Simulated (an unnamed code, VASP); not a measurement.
# ZnCu in VASP and in the unnamed code

Contents of INCAR:

```
SYSTEM = ZnCu
ALGO = Normal
EDIFF = 1E-6
ENCUT = 820
GGA = PE
GGA_COMPAT = .False.
ISIF = 2
ISMEAR = 0
LASPH = .True.
LCHARG = .False.
LREAL = .False.
LWAVE = .False.
NBANDS = 22
NELM = 120
PREC = Accurate
SIGMA = 0.15
```

Contents of KPOINTS:

```
k-points
0
Gamma
  16 16 16
  0 0 0
```

Contents of POSCAR:

```
ZnCu
1.0
    2.9450000000      0.0000000000      0.0000000000
    0.0000000000      2.9450000000      0.0000000000
    0.0000000000      0.0000000000      2.9450000000
Zn Cu
1 1
Direct
    0.4787775891      0.5000000000      0.5000000000
    0.0000000000      0.0000000000      0.0000000000
```

Input for the unnamed code:

```yaml
crystal:
  lattice:
    - [2.945, 0.0, 0.0]
    - [0.0, 2.945, 0.0]
    - [0.0, 0.0, 2.945]
  atoms:
    - { symbol: Zn, position: [0.4787775891, 0.5, 0.5] }
    - { symbol: Cu, position: [0.0, 0.0, 0.0] }
basis:
  ecutwfc: 420
kpoints:
  mp_grid: { grid: [16, 16, 16] }
hamiltonian:
  xc: pbe
scf:
  occupations: { method: gaussian, width: 0.15 }
output:
  forces: true
  stress: true
  eigenvalues: true
```

Change from the starting cell: all Zn atoms moved +0.062 Å, as atom 1 towards its neighbour atom 1 (Zn) at 2.945 Å.

Alike in both runs: task single point; functional PBE; k mesh 16 × 16 × 16; occupations gaussian, width 0.15 eV; no spin polarisation.

|  | VASP | unnamed code |
| --- | --- | --- |
| version | VASP 6.6.1 | unnamed code |
| potentials or method | VASP PAW PBE potentials, release 64 (Zn, Cu_sv_GW) | scalar-relativistic, plane waves, PAW |
| plane-wave cutoff (eV) | 820 | 420 |
| valence electrons in the cell | 31 | 31 |

```csv
,VASP,unnamed code,unnamed code less VASP
gap on the k mesh at the Fermi level (eV),none,none,-
pressure (GPa),2.1,2.5,+0.41
"traceless stress, the component that is largest in VASP (GPa)",-0.15,-0.15,+0.001
rms of the force components (eV/Å),0.174,0.173,-0.0008
```

Atom by atom the forces differ by 0.001 eV/Å (rms over components). A gap of «none» marks a metal or a gap that the smearing closes.

How long it took:

|  | VASP | unnamed code |
| --- | --- | --- |
| wall time | not given | 27 s |
| run on | 1 core | 1 thread |
| processor | Intel Xeon 6975P-C (Granite Rapids) | Arm Neoverse N1 |
| launch command | `mpirun -np 1 vasp_std > vasp.out` | `dft run input.yaml --threads 1 --pin off --max-ram 2560MiB --backend cpu --events-out ev --progress --plain --runs-dir out` |

Each run was timed once on a host shared with other jobs, which can slow it. A time includes anything else that the run computed. The unnamed code was a development build. These times show the scale of the cost.
